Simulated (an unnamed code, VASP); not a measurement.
## Two plane-wave programs on BN

```
B N
1.0
     0.00000    1.80260    1.80260
     1.80260    0.00000    1.80260
     1.80260    1.80260    0.00000
B N
1 1
Direct
  0.00000 0.00000 0.00000
  0.75000 0.75000 0.75000
```

Alike in both runs: functional PBEsol; k mesh 12 × 12 × 12; occupations gaussian, width 0.02 eV; no spin polarisation.

The unnamed code relaxed the structure, and its values are those at the end. VASP's run is a single point on that final structure, the one shown.

|  | VASP | unnamed code |
| --- | --- | --- |
| version | VASP 6.6.1 | unnamed code |
| potentials or method | VASP PAW PBE potentials, release 64 (B, N) | scalar-relativistic, plane waves, PAW |
| plane-wave cutoff (eV) | 600 | 520 |
| valence electrons in the cell | 8 | 8 |

```tsv
	VASP	unnamed code	unnamed code less VASP
gap on the k mesh at the Fermi level (eV)	4.29	4.29	+0.008
least direct gap on the mesh (eV)	8.80	8.80	+0.003
pressure (GPa)	0.5	0.0	-0.49
```

VASP's potentials were made for PBE, not for PBEsol, and the unnamed code warns of the same on its side. The functional is the same, so the differences come from potentials, cutoffs and numerics.

Cost of the runs:

|  | unnamed code | VASP |
| --- | --- | --- |
| wall time | 6.2 s | not given |
| run on | 2 threads | 1 core |
| processor | Arm Neoverse N1 | Intel Xeon 8259CL |
| launch command | `dft run input.yaml --threads 2 --pin off --max-ram 4096MiB --backend cpu --events-out ev --progress --plain --runs-dir out` | `mpirun -np 1 vasp_std > vasp.out` |

Each run was timed once on a shared host, so it is rough. The unnamed code's time covers its whole relaxation, of 5 steps. The unnamed code was a development build.
